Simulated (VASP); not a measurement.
## GaS3: single point with PBE

Crystal: GaS3.

```xyz
4
Lattice="4.5433 0.0000 0.0000 0.0000 4.5433 0.0000 0.0000 0.0000 3.2271" Properties=species:S:1:pos:R:3 pbc="T T T"
Ga    0.0000    0.0000    0.0000
S     0.0000    2.2716    1.6136
S     2.2716    0.0000    1.6136
S     2.2716    2.2716    0.0000
```

- Program: VASP 6.6.1
- Task: single point
- Functional: PBE
- Potentials or basis: VASP PAW PBE potentials, release 64 (Ga_d, S)
- Cutoff: 500 eV
- k mesh: 10 × 10 × 14
- Occupations: gaussian, width 0.1 eV
- Spin: no spin polarisation
- Dipole correction: no
- Further INCAR settings: ALGO = Normal; EDIFF = 1e-06; NBANDS = 24

- Pressure: -0.1 GPa
- Band gap on the k mesh: zero (an odd number of electrons rules out a gap without spin polarisation)

Levels at points of the mesh, in eV from the Fermi level:
| k point | band 11 | band 12 | band 13 | band 14 | band 15 | band 16 | band 17 | band 18 | band 19 | band 20 |
| --- | --- | --- | --- | --- | --- | --- | --- | --- | --- | --- |
| (0.00, 0.00, 0.00) | -3.49 | -2.88 | -2.46 | -2.46 | 0.01 | 1.49 | 2.40 | 2.40 | 4.64 | 4.71 |
| (0.50, 0.00, 0.00) | -4.30 | -2.07 | -1.55 | -1.54 | -0.97 | 1.15 | 1.30 | 2.44 | 3.32 | 6.86 |
| (0.50, 0.50, 0.00) | -1.69 | -1.69 | -0.96 | -0.70 | -0.67 | -0.67 | -0.52 | 2.62 | 4.08 | 4.08 |
| (0.00, 0.00, 0.50) | -3.77 | -3.73 | -3.26 | -3.19 | -3.19 | -0.62 | -0.62 | 1.31 | 1.61 | 3.35 |
| (0.50, 0.00, 0.50) | -4.16 | -3.61 | -2.79 | -2.66 | -2.42 | -1.34 | 1.26 | 1.26 | 1.66 | 4.28 |
| (0.50, 0.50, 0.50) | -6.48 | -5.80 | -4.28 | -0.01 | 0.11 | 1.12 | 1.12 | 2.09 | 6.69 | 7.53 |

Run time: 3.3 min on 1 thread of Intel Xeon 8481C (shared host), peak memory 0.34 GiB.

Caveat: an odd number of electrons without spin polarisation forces a metal; a magnetic or distorted state may lie lower.
